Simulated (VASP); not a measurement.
A run of VASP 6.6.1 is set up as follows.

File INCAR:

```
SYSTEM = Al
ALGO = Normal
EDIFF = 1E-6
ENCUT = 400
GGA = PE
GGA_COMPAT = .False.
ISIF = 2
ISMEAR = -1
LASPH = .True.
LCHARG = .True.
LELF = .True.
LREAL = .False.
LVHAR = .True.
LWAVE = .False.
NBANDS = 40
NELECT = 44.0
NELM = 120
NELMDL = -8
PREC = Accurate
SIGMA = 0.15
```

Contents of KPOINTS:

```
k-points
0
Gamma
  3 3 1
  0 0 0
```

POSCAR

```
Al
1.0
    5.7275650000      0.0000000000      0.0000000000
    0.0000000000      5.7275650000      0.0000000000
    0.0000000000      0.0000000000     18.0750000000
Al
17
Direct
    0.2499999564      0.2499999564      0.0553249793
    0.7500000436      0.2499999564      0.0553249793
    0.2499999564      0.7500000436      0.0553249793
    0.7500000436      0.7500000436      0.0553249793
   -0.0012293182     -0.0008860659      0.1674330844
    0.4989698065     -0.0010976741      0.1674760166
   -0.0012932197      0.4986396488      0.1673596127
    0.4991887477      0.4986979633      0.1674301521
    0.2437075790      0.2448352834      0.2852564869
    0.7439487810      0.2435576026      0.2904857538
    0.2450709857      0.7447580254      0.2814191978
    0.7451463231      0.7433048774      0.2852583126
    0.0012186680     -0.0155060658      0.3963805809
    0.4847726739     -0.0156597088      0.3962513970
    0.0008490519      0.5004037492      0.3964745781
    0.4849409828      0.5007569534      0.3963874965
    0.7419449626      0.2414254574      0.4914793361
```

Potentials or basis: VASP PAW PBE potentials, release 64 (Al).

Launch:

```console
$ cat potpaw_PBE.64/Al/POTCAR > POTCAR
$ mpirun -np 1 vasp_std > vasp.out
```

(1) Predict the largest force.

Answers

(1) 6.030 eV/Å.

Caveat: the k points lie up to 0.37 Å⁻¹ apart, too coarse for converged energies and pressures of a metal; the cell carries a net charge on a neutralising background, which shifts energy and pressure; there is no dipole correction, which matters where the two faces differ.

Time and hardware: the PBE single point behind this (17 atoms in its input) took 2.9 min of wall time on one MPI rank of Intel Xeon 8481C. The host was shared with other jobs, which can slow a run.
